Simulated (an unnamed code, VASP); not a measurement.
**MnS in VASP and in the unnamed code**

```
Mn S
1.0
     0.00000    2.47346    2.47346
     2.47346    0.00000    2.47346
     2.47346    2.47346    0.00000
Mn S
1 1
Direct
  0.00000 0.00000 0.00000
  0.75000 0.75000 0.75000
```

Alike in both runs: functional r2SCAN; k mesh 9 × 9 × 9; occupations fermi-dirac, width 0.05 eV; collinear spin; Hubbard terms Mn d U = 3.0 eV.

```csv
,VASP,unnamed code
version,VASP 6.6.1,unnamed code
potentials or method,"VASP PAW PBE potentials, release 64 (Mn_pv, S)",unnamed-code PAW
plane-wave cutoff (eV),520,500
valence electrons in the cell,19,21
task,single point,band structure
```

```tsv
	VASP	unnamed code	unnamed code less VASP
gap on the k mesh at the Fermi level (eV)	none	none	-
net moment per atom (μB)	2.30	2.33	+0.029
size of the moment on the site where the two differ most (μB)	4.24	3.83	-0.408
```

VASP's potentials were made for PBE, not for r2SCAN. Site moments also hang on the region over which each program counts them. The programs project onto different local orbitals, so the same U acts differently, and such runs can settle in different states. A gap of «none» marks a metal or a gap that the smearing closes. VASP's potentials hold 19 valence electrons a cell and the unnamed code's 21, so a difference there can come from the potentials and not from the codes.

Noted on the unnamed code's run: the magnetic or orbital state may not be the lowest.

How long it took:

|  | VASP | unnamed code |
| --- | --- | --- |
| wall time | not given | 6.3 s |
| run on | 1 core | 2 threads |
| processor | AMD EPYC 9R45 (Zen 5) | AMD EPYC 9R45 (Zen 5) |
| launch command | `mpirun -np 1 vasp_std > vasp.out` | `dft run input.yaml --threads 2 --pin off --max-ram 5632MiB --backend cpu --events-out ev --progress --plain --runs-dir out` |

Each run was timed once on a host shared with other jobs, which can slow it. A run may also have computed things that aren't shown. The unnamed code was a development build. These times show the scale of the cost.
